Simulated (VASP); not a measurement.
# Li (R-3m) in VASP: notebook

The runs below take Li through single point, with LDA.

Everything below comes from runs of VASP 6.6.1. Logs are shortened: lines on timing, memory, paths and dates and some standing lists are left out, and cuts for length are marked.

**1. The cell of the first run**

The structure is trigonal, space group R-3m (No. 166). Conventional cell: a = 5.869 Å, b = 5.869 Å, c = 2.156 Å, α = 90.00°, β = 90.00°, γ = 120.00°. Within 2.9 Å of Li (site symmetry -3m) lie 2 Li at 2.16 Å.

**2. Single point, LDA**

The input, INCAR:

```
PREC = Accurate
ENCUT = 520
EDIFF = 1E-7
ISMEAR = 0
SIGMA = 0.15
LREAL = False
LASPH = True
NELM = 60
ALGO = Fast
ISIF = 2
LWAVE = False
LCHARG = True
LELF = True
LVHAR = True
NBANDS = 8
```

The input, KPOINTS:

```
regular mesh
0
Gamma
  22 22 22
```

The input, POSCAR:

```
Li
1.0
   -2.3515016846      1.7982071706      1.7982071706
    1.7982071706     -2.3515016846      1.7982071706
    1.7982071706      1.7982071706     -2.3515016846
Li
1
Direct
    0.0000000000      0.0000000000      0.0000000000
```

Potentials or basis: VASP PAW LDA potentials, release 64 (Li_sv).

Launch:

```sh
$ cat potpaw_LDA.64/Li_sv/POTCAR > POTCAR
$ mpirun -np 1 vasp_std > vasp.out
```

OUTCAR:

```text
PREC = Accurate
   ENCUT = 520
   EDIFF = 1E-7
   ISMEAR = 0
   LREAL = False
   LASPH = True
   NELM = 60
   ISIF = 2

 ion  position               nearest neighbor table
   1  0.000  0.000  0.000-

  LATTYP: Found a trigonal (rhomboedric) cell.
 ALAT       =     3.4636192385
 COS(alpha) =    -0.4354066986

  Lattice vectors:

 A1 = (  -2.3515016846,   1.7982071706,   1.7982071706)
 A2 = (   1.7982071706,  -2.3515016846,   1.7982071706)
 A3 = (   1.7982071706,   1.7982071706,  -2.3515016846)

Analysis of symmetry for initial positions (statically):
=====================================================================
 Subroutine PRICEL returns:
 Original cell was already a primitive cell.

 Routine SETGRP: Setting up the symmetry group for a
 trigonal (rhombohedral) supercell.

 Subroutine GETGRP returns: Found 12 space group operations
 (whereof 12 operations were pure point group operations)
 out of a pool of 12 trial point group operations.

The static configuration has the point symmetry D_3d.

Analysis of symmetry for dynamics (positions and initial velocities):
=====================================================================
 Subroutine PRICEL returns:
 Original cell was already a primitive cell.

 Routine SETGRP: Setting up the symmetry group for a
 trigonal (rhombohedral) supercell.

 Subroutine GETGRP returns: Found 12 space group operations
 (whereof 12 operations were pure point group operations)
 out of a pool of 12 trial point group operations.

The dynamic configuration has the point symmetry D_3d.

 Subroutine INISYM returns: Found 12 space group operations
 (whereof 12 operations are pure point group operations),
 and found     1 'primitive' translations

----------------------------------------------------------------------------------------

                                     Primitive cell

  volume of cell :      21.4375

  direct lattice vectors                    reciprocal lattice vectors
    -2.351501685  1.798207171  1.798207171     0.107102561  0.348083322  0.348083322
     1.798207171 -2.351501685  1.798207171     0.348083322  0.107102561  0.348083322
     1.798207171  1.798207171 -2.351501685     0.348083322  0.348083322  0.107102561

  length of vectors
     3.463619239  3.463619239  3.463619239     0.503780663  0.503780663  0.503780663

  position of ions in fractional coordinates (direct lattice)
     0.000000000  0.000000000  0.000000000

  ion indices of the primitive-cell ions
[... 77 lines left out ...]
   NSW    =      0    number of steps for IOM
   IBRION =     -1    ionic relax: 0-MD 1-quasi-New 2-CG
   NFREE  =      0    steps in history (QN), initial steepest desc. (CG)
   ISIF   =      2    stress and relaxation
   ISYM   =      2    0-nonsym 1-usesym 2-fastsym
   POTIM  = 0.5000    time-step for ionic-motion
   TEBEG  =    0.0;   TEEND  =   0.0 temperature during run
   PSTRESS=    0.0 pullay stress
   NELECT =       3.0000    total number of electrons
   NUPDOWN=      -1.0000    fix difference up-down
   EMIN   =  10.00;   EMAX   =-10.00  energy-range for DOS
   EFERMI =   0.00;   METHOD = LEGACY
   ISMEAR =     0;   SIGMA  =   0.15  broadening in eV -4-tet -1-fermi 0-gaus
   EFERMI_NEDOS =   21; number of points for ismear=-14 and -15
   IALGO  =     68    algorithm
   IMIX   =      4    mixing-type and parameters
     AMIX     =   0.40;   BMIX     =  1.00
     AMIX_MAG =   1.60;   BMIX_MAG =  1.00
  volume/ion in A,a.u.               =      21.44       144.67
  Fermi-wavevector in a.u.,A,eV,Ry     =   0.849944  1.606162  9.828924  0.722406
  Thomas-Fermi vector in A             =   1.965845
   LORBIT       =      0    0 simple, 1 ext, 2 COOP (PROOUT), +10 PAW based schemes
   GGA     = CA    functional components
   LHFCALC =     F    Hartree Fock is set to
   AEXX    =    0.0000 exact exchange contribution
   IVDW    =     0    specifies the selected vdW correction
   LEPSILON=     F    determine dielectric tensor
   LRPA    =     F    only Hartree local field effects (RPA)
 non-spin polarized calculation
 RMM-DIIS sequential band-by-band and
 Gauss-broadening in eV      SIGMA  =   0.15
  energy-cutoff  :      520.00
  volume of cell :       21.44
 maximum number of plane-waves:       594
 NGX is ok and might be reduce to    28

 number of electron       3.0000000 magnetization

 Free energy of the ion-electron system (eV)
  ---------------------------------------------------
  ext. energy  EPLUGINS =         0.00000000
  ---------------------------------------------------
  free energy    TOTEN  =        -1.60961991 eV

  energy without entropy =       -1.60580841  energy(sigma->0) =       -1.60771416

 E-fermi :   0.4930     XC(G=0):  -6.9983

 val. band max:        0.4910248382   @ k =  -0.1364  -0.2727   0.0455
 cond. band min:       0.4993380718   @ k =   0.4091   0.4091   0.2727
 fundamental gap:      0.0083132336
 Fermi energy:         0.4930030923

 k-point     1 :       0.0000    0.0000    0.0000
  band No.  band energies     occupation
      1     -46.1866      2.00000
      2      -2.9009      2.00000
      3       8.6204      0.00000
      4       8.6204      0.00000
      5      13.1958      0.00000
      6      13.1958      0.00000
      7      14.3350      0.00000
      8      16.3487      0.00000
[... 243 lines left out ...]
 k-point    24 :      -0.4545    0.0455    0.0000
  band No.  band energies     occupation
      1     -46.0096      2.00000
      2       1.7722      0.00000
      3       7.1559      0.00000
      4      10.1702      0.00000
      5      10.5029      0.00000
      6      15.6318      0.00000
      7      15.8209      0.00000
      8      18.1256      0.00000

 [... further k-points ...]

------------------------ aborting loop because EDIFF is reached ----------------------------------------

  FORCE on cell =-STRESS in cart. coord.  units (eV):
  Direction    XX          YY          ZZ          XY          YZ          ZX
  --------------------------------------------------------------------------------------
  -------------------------------------------------------------------------------------
  Total       -0.0693277     -0.0693277     -0.0693277      1.0234795      1.0234795      1.0234795
  in kB       -5.1813535     -5.1813535     -5.1813535     76.4919242     76.4919242     76.4919242
  external PRESSURE =      -5.1813535 kB  Pullay stress =       0.0000000 kB

 VOLUME and BASIS-vectors are now :
 -----------------------------------------------------------------------------
  energy-cutoff  :      520.00
  volume of cell :       21.44
      direct lattice vectors                 reciprocal lattice vectors
    -2.351501685  1.798207171  1.798207171     0.107102561  0.348083322  0.348083322
     1.798207171 -2.351501685  1.798207171     0.348083322  0.107102561  0.348083322
     1.798207171  1.798207171 -2.351501685     0.348083322  0.348083322  0.107102561

 POSITION                                       TOTAL-FORCE (eV/Angst)
 -----------------------------------------------------------------------------------
      0.00000      0.00000      0.00000         0.000000     -0.000000     -0.000000
 -----------------------------------------------------------------------------------
    total drift:                               -0.000000     -0.000000      0.000000

  FREE ENERGIE OF THE ION-ELECTRON SYSTEM (eV)
  ---------------------------------------------------
  free  energy   TOTEN  =        -1.6096199050 eV

  energy  without entropy=       -1.6058084073  energy(sigma->0) =       -1.60771416
```

OSZICAR:

```text
N       E                     dE             d eps       ncg     rms          rms(c)
DAV:   1     0.222139458678E+00    0.22214E+00   -0.70050E+02 16504   0.255E+02
DAV:   2    -0.158270525624E+01   -0.18048E+01   -0.17818E+01 24288   0.347E+01
DAV:   3    -0.161349061435E+01   -0.30785E-01   -0.30689E-01 18360   0.345E+00
DAV:   4    -0.161403522984E+01   -0.54462E-03   -0.54348E-03 24536   0.376E-01
DAV:   5    -0.161404138766E+01   -0.61578E-05   -0.61545E-05 19200   0.191E-02    0.319E-01
RMM:   6    -0.161119353150E+01    0.28479E-02   -0.28496E-04 23508   0.962E-02    0.188E-01
RMM:   7    -0.160958609988E+01    0.16074E-02   -0.15979E-03 27790   0.202E-01    0.473E-02
RMM:   8    -0.160960824546E+01   -0.22146E-04   -0.14117E-04 26506   0.793E-02    0.133E-02
RMM:   9    -0.160961659274E+01   -0.83473E-05   -0.71784E-05 27683   0.523E-02    0.692E-03
RMM:  10    -0.160961975158E+01   -0.31588E-05   -0.19397E-05 27767   0.294E-02    0.112E-02
RMM:  11    -0.160962081323E+01   -0.10617E-05   -0.72613E-06 27155   0.192E-02    0.123E-02
RMM:  12    -0.160962053836E+01    0.27487E-06   -0.20917E-06 25094   0.108E-02    0.964E-03
RMM:  13    -0.160962040534E+01    0.13302E-06   -0.72092E-07 22318   0.631E-03    0.843E-03
RMM:  14    -0.160961994931E+01    0.45603E-06   -0.16350E-07 23002   0.348E-03    0.291E-03
RMM:  15    -0.160961990503E+01    0.44285E-07   -0.54684E-08 19689   0.191E-03
   1 F= -.16096199E+01 E0= -.16077142E+01  d E =-.381150E-02
```

stdout:

```text
POSCAR found type information on POSCAR Li
 POSCAR found :  1 types and       1 ions
 scaLAPACK will be used
 LDA part: xc-table for (Slater(with rela. corr.)+CA(PZ))
 , standard interpolation
 POSCAR, INCAR and KPOINTS ok, starting setup
 FFT: planning ... GRIDC
 FFT: planning ... GRID_SOFT
 FFT: planning ... GRID
 WAVECAR not read
 entering main loop
WARNING in EDDRMM: call to ZHEGV failed, returncode =   8  4      7
WARNING in EDDRMM: call to ZHEGV failed, returncode =   6  3      5
WARNING in EDDRMM: call to ZHEGV failed, returncode =   8  4      5
WARNING in EDDRMM: call to ZHEGV failed, returncode =   8  4      8
WARNING in EDDRMM: call to ZHEGV failed, returncode =   6  3      4
WARNING in EDDRMM: call to ZHEGV failed, returncode =   6  3      2
WARNING in EDDRMM: call to ZHEGV failed, returncode =   8  4      4
WARNING in EDDRMM: call to ZHEGV failed, returncode =   6  3      6
WARNING in EDDRMM: call to ZHEGV failed, returncode =   8  4      3
WARNING in EDDRMM: call to ZHEGV failed, returncode =   8  4      7
[... 23 lines left out ...]
WARNING in EDDRMM: call to ZHEGV failed, returncode =   6  3      5
WARNING in EDDRMM: call to ZHEGV failed, returncode =   6  3      6
WARNING in EDDRMM: call to ZHEGV failed, returncode =   6  3      6
WARNING in EDDRMM: call to ZHEGV failed, returncode =   6  3      4
WARNING in EDDRMM: call to ZHEGV failed, returncode =   6  3      2
WARNING in EDDRMM: call to ZHEGV failed, returncode =   6  3      4
WARNING in EDDRMM: call to ZHEGV failed, returncode =   8  4      8
WARNING in EDDRMM: call to ZHEGV failed, returncode =   6  3      8
WARNING in EDDRMM: call to ZHEGV failed, returncode =   6  3      4
WARNING in EDDRMM: call to ZHEGV failed, returncode =   8  4      8
```

Wall time 2.3 min (1 thread of Intel Xeon 6975P-C (Granite Rapids), shared host); peak memory 0.25 GiB.

Results:

```
Free energy            : -1.6096 eV
Band gap on the k mesh : zero (an odd number of electrons rules out a gap without spin polarisation)
```

Levels at points of the mesh, in eV from the Fermi level:
| k point | band 1 | band 2 | band 3 | band 4 | band 5 |
| --- | --- | --- | --- | --- | --- |
| (0.00, 0.00, 0.00) | -46.68 | -3.39 | 8.13 | 8.13 | 12.70 |
| (0.50, 0.00, 0.00) | -46.49 | 1.99 | 6.38 | 9.19 | 11.53 |
| (0.50, 0.50, 0.00) | -46.68 | -1.00 | 1.31 | 5.64 | 9.93 |
| (0.50, 0.50, 0.50) | -46.49 | 3.69 | 7.70 | 7.70 | 9.22 |

Caveat: the cutoff is under 1.25 times the usual one of these potentials, so pressure, stress and relaxed cells hold a basis-set (Pulay) error.

**3. Single point, LDA**

The input, INCAR:

```
ALGO = Fast
EDIFF = 1E-7
ENCUT = 520
ISIF = 2
ISMEAR = 0
LASPH = True
LCHARG = False
LREAL = False
LWAVE = False
NBANDS = 8
NELM = 100
PREC = Accurate
SIGMA = 0.15
```

The input, KPOINTS:

```
k-points
0
Gamma
  22 22 22
```

The input, POSCAR:

```
Li
1.0
   -1.5370255138      1.7566005872      1.7566005872
    1.7566005872     -1.5370255138      1.7566005872
    1.7566005872      1.7566005872     -1.5370255138
Li
1
Direct
    0.0000000000      0.0000000000      0.0000000000
```

Potentials or basis: VASP PAW LDA potentials, release 64 (Li_sv).

Launch:

```sh
$ cat potpaw_LDA.64/Li_sv/POTCAR > POTCAR
$ mpirun -np 1 vasp_std > vasp.out
```

Run time: 56 s. Hardware: 1 thread of Intel Xeon 6975P-C (Granite Rapids), shared host; peak memory 0.23 GiB.

Results (log left out):

```yaml
Free_energy: -2.0123 eV
Band_gap_on_the_k_mesh: zero (an odd number of electrons rules out a gap without spin polarisation)
```

Levels at points of the mesh, in eV from the Fermi level:
| k point | band 1 | band 2 | band 3 | band 4 |
| --- | --- | --- | --- | --- |
| (0.00, 0.00, 0.00) | -45.77 | -3.40 | 12.22 | 13.70 |
| (0.50, 0.00, 0.00) | -45.76 | -0.18 | 2.52 | 10.78 |
| (0.50, 0.50, 0.00) | -45.75 | 0.81 | 3.89 | 7.61 |
| (0.50, 0.50, 0.50) | -45.74 | 5.05 | 5.05 | 6.05 |

Caveat: the cutoff is under 1.25 times the usual one of these potentials, so pressure, stress and relaxed cells hold a basis-set (Pulay) error.

**4. Single point, LDA**

The input, INCAR:

```
SYSTEM = Li
PREC     = Accurate       ! precision mode
ENCUT    = 520            ! plane-wave cutoff, eV
EDIFF    = 1E-6           ! SCF threshold, eV
ISMEAR   = 0              ! smearing method
SIGMA    = 0.15           ! smearing width, eV
LREAL    = .FALSE.        ! projectors in reciprocal space
LASPH    = .TRUE.         ! aspherical terms in the spheres
NELM     = 80             ! most SCF steps
ALGO     = Fast           ! electronic algorithm
ISIF     = 2              ! what is computed and relaxed
LWAVE    = .FALSE.        ! write WAVECAR
LCHARG   = .FALSE.        ! write CHGCAR
GGA      = CA             ! functional
NBANDS   = 8              ! bands
```

The input, KPOINTS:

```
regular mesh
0
G
  22 22 22
  0 0 0
```

The input, POSCAR:

```
Li
1.0
   -1.1241605041      1.8084321153      1.8084321153
    1.8084321153     -1.1241605041      1.8084321153
    1.8084321153      1.8084321153     -1.1241605041
Li
1
Direct
    0.0000000000      0.0000000000      0.0000000000
```

Potentials or basis: VASP PAW LDA potentials, release 64 (Li_sv).

Launch:

```sh
$ cat potpaw_LDA.64/Li_sv/POTCAR > POTCAR
$ mpirun -np 1 vasp_std > vasp.out
```

OUTCAR:

```text
SYSTEM = Li
   PREC = Accurate
   ENCUT = 520
   EDIFF = 1E-6
   ISMEAR = 0
   LREAL = .FALSE.
   LASPH = .TRUE.
   NELM = 80
   ISIF = 2
   GGA = CA

 ion  position               nearest neighbor table
   1  0.000  0.000  0.000-

  LATTYP: Found a trigonal (rhomboedric) cell.
 ALAT       =     2.7936696781
 COS(alpha) =    -0.1019283747

  Lattice vectors:

 A1 = (  -1.1241605041,   1.8084321153,   1.8084321153)
 A2 = (   1.8084321153,  -1.1241605041,   1.8084321153)
 A3 = (   1.8084321153,   1.8084321153,  -1.1241605041)
[... 445 lines left out ...]

 [... further k-points ...]

------------------------ aborting loop because EDIFF is reached ----------------------------------------

  FORCE on cell =-STRESS in cart. coord.  units (eV):
  Direction    XX          YY          ZZ          XY          YZ          ZX
  --------------------------------------------------------------------------------------
  -------------------------------------------------------------------------------------
  Total       -0.1917131     -0.1917131     -0.1917131     -0.0769628     -0.0769628     -0.0769628
  in kB      -14.3280915    -14.3280915    -14.3280915     -5.7519764     -5.7519764     -5.7519764
  external PRESSURE =     -14.3280915 kB  Pullay stress =       0.0000000 kB

 VOLUME and BASIS-vectors are now :
 -----------------------------------------------------------------------------
  energy-cutoff  :      520.00
  volume of cell :       21.44
      direct lattice vectors                 reciprocal lattice vectors
    -1.124160504  1.808432115  1.808432115    -0.093606525  0.247388673  0.247388673
     1.808432115 -1.124160504  1.808432115     0.247388673 -0.093606525  0.247388673
     1.808432115  1.808432115 -1.124160504     0.247388673  0.247388673 -0.093606525

 POSITION                                       TOTAL-FORCE (eV/Angst)
 -----------------------------------------------------------------------------------
      0.00000      0.00000      0.00000         0.000000      0.000000      0.000000
 -----------------------------------------------------------------------------------
    total drift:                                0.000000      0.000000      0.000000

  FREE ENERGIE OF THE ION-ELECTRON SYSTEM (eV)
  ---------------------------------------------------
  free  energy   TOTEN  =        -1.9331867745 eV

  energy  without entropy=       -1.9282724183  energy(sigma->0) =       -1.93072960
```

stdout:

```text
POSCAR found type information on POSCAR Li
 POSCAR found :  1 types and       1 ions
 scaLAPACK will be used
 LDA part: xc-table for (Slater(with rela. corr.)+CA(PZ))
 , standard interpolation
 POSCAR, INCAR and KPOINTS ok, starting setup
 FFT: planning ... GRIDC
 FFT: planning ... GRID_SOFT
 FFT: planning ... GRID
 WAVECAR not read
 entering main loop
WARNING in EDDRMM: call to ZHEGV failed, returncode =   8  4      5
WARNING in EDDRMM: call to ZHEGV failed, returncode =   6  3      3
WARNING in EDDRMM: call to ZHEGV failed, returncode =   8  4      5
WARNING in EDDRMM: call to ZHEGV failed, returncode =   6  3      6
WARNING in EDDRMM: call to ZHEGV failed, returncode =   6  3      2
WARNING in EDDRMM: call to ZHEGV failed, returncode =   6  3      4
WARNING in EDDRMM: call to ZHEGV failed, returncode =   6  3      4
WARNING in EDDRMM: call to ZHEGV failed, returncode =   6  3      4
WARNING in EDDRMM: call to ZHEGV failed, returncode =   6  3      4
WARNING in EDDRMM: call to ZHEGV failed, returncode =   6  3      6
WARNING in EDDRMM: call to ZHEGV failed, returncode =   6  3      5
WARNING in EDDRMM: call to ZHEGV failed, returncode =   8  4      8
```

It took 50 s on 1 thread of Intel Xeon 6975P-C (Granite Rapids), shared host; peak memory 0.23 GiB.

Results:

```
Free energy            : -1.9332 eV
Band gap on the k mesh : zero (an odd number of electrons rules out a gap without spin polarisation)
```

Caveat: the cutoff is under 1.25 times the usual one of these potentials, so pressure, stress and relaxed cells hold a basis-set (Pulay) error.

**5. Overview**

| cell | further INCAR settings | gap on the mesh (eV) |
| --- | --- | --- |
| a = 3.464 Å, angles 115.8°, 1 atom | ALGO = Fast; EDIFF = 1e-07; NBANDS = 8 | none |
| a = 2.921 Å, angles 105.7°, 1 atom | ALGO = Fast; EDIFF = 1e-07; NBANDS = 8 | none |
| a = 2.794 Å, angles 95.9°, 1 atom | ALGO = Fast; EDIFF = 1e-06; NBANDS = 8 | none |

Alike in all rows: task single point; level LDA; potentials or basis VASP PAW LDA potentials, release 64 (Li_sv); no spin polarisation; k mesh 22 × 22 × 22; cutoff (eV) 520; smearing gaussian 0.15 eV.

Caveats: the cutoff is under 1.25 times the usual one of these potentials, so pressure, stress and relaxed cells hold a basis-set (Pulay) error.

Absolute energies hang on the potentials; compare differences alone.
